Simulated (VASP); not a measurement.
Set up this calculation in VASP 6.6.1, as the native input.

- Task: single point
- Functional: PBE
- Potentials or basis: VASP PAW PBE potentials, release 64 (Ta_pv)
- Cutoff: 520 eV
- k mesh: 12 × 12 × 1
- Occupations: fermi-dirac, width 0.08 eV
- Spin: no spin polarisation
- Dipole correction: yes
- k mesh for the DOS: 18 × 18 × 1
- Occupations for the DOS: tetrahedron
- Further INCAR settings: ALGO = Normal; EDIFF = 1e-06

System: Ta, a slab with vacuum.

```
Ta
1.0
     3.31955    0.00000    0.00000
     0.00000    3.31955    0.00000
     0.00000    0.00000   20.97930
Ta
4
Direct
  0.25000 0.25000 0.38133
  0.75000 0.75000 0.46044
  0.25000 0.25000 0.53956
  0.75000 0.75000 0.61867
```

The input as run:

POSCAR

```
Ta
1.0
    3.3195547170      0.0000000000      0.0000000000
    0.0000000000      3.3195547170      0.0000000000
    0.0000000000      0.0000000000     20.9793000000
Ta
4
Direct
    0.2500000000      0.2500000000      0.3813274972
    0.7500000000      0.7500000000      0.4604424988
    0.2500000000      0.2500000000      0.5395575008
    0.7500000000      0.7500000000      0.6186725028
```

INCAR.step1

```
  PREC = Accurate
  ENCUT = 520
  EDIFF = 1E-6
  ISMEAR = -1
  SIGMA = 0.08
  LREAL = F
  LASPH = T
  NELM = 100
  ALGO = Normal
  ISIF = 2
  LWAVE = F
  LCHARG = T
  LMAXMIX = 4
  LDIPOL = T
  IDIPOL = 3
  DIPOL = 0.5 0.5 0.500
  GGA = PE
  NBANDS = 30
```

KPOINTS.step1

```
Automatic mesh
0
Gamma
  12 12 1
```

INCAR.step2

```
  PREC = Accurate
  ENCUT = 520
  EDIFF = 1E-6
  ISMEAR = -5
  SIGMA = 0.08
  LREAL = F
  LASPH = T
  NELM = 100
  ALGO = Normal
  ISIF = 2
  LWAVE = F
  LCHARG = F
  LMAXMIX = 4
  LDIPOL = T
  IDIPOL = 3
  DIPOL = 0.5 0.5 0.500
  GGA = PE
  LORBIT = 10
  NEDOS = 2001
  ICHARG = 11
```

KPOINTS.step2

```
Automatic mesh
0
Gamma
  18 18 1
```

Potentials or basis: VASP PAW PBE potentials, release 64 (Ta_pv).

Launch:

```sh
$ cat potpaw_PBE.64/Ta_pv/POTCAR > POTCAR
$ cp INCAR.step1 INCAR
$ cp KPOINTS.step1 KPOINTS
$ mpirun -np 1 vasp_std > vasp.out
$ cp INCAR.step2 INCAR
$ cp KPOINTS.step2 KPOINTS
$ mpirun -np 1 vasp_std > vasp.out
```

It gave:

- Valence electrons inside the program's atomic spheres: Ta 8.66, 8.86 (each value once)

It took 17 min on 1 thread of Intel Xeon 8259CL, on a shared host, peak memory 0.47 GiB.
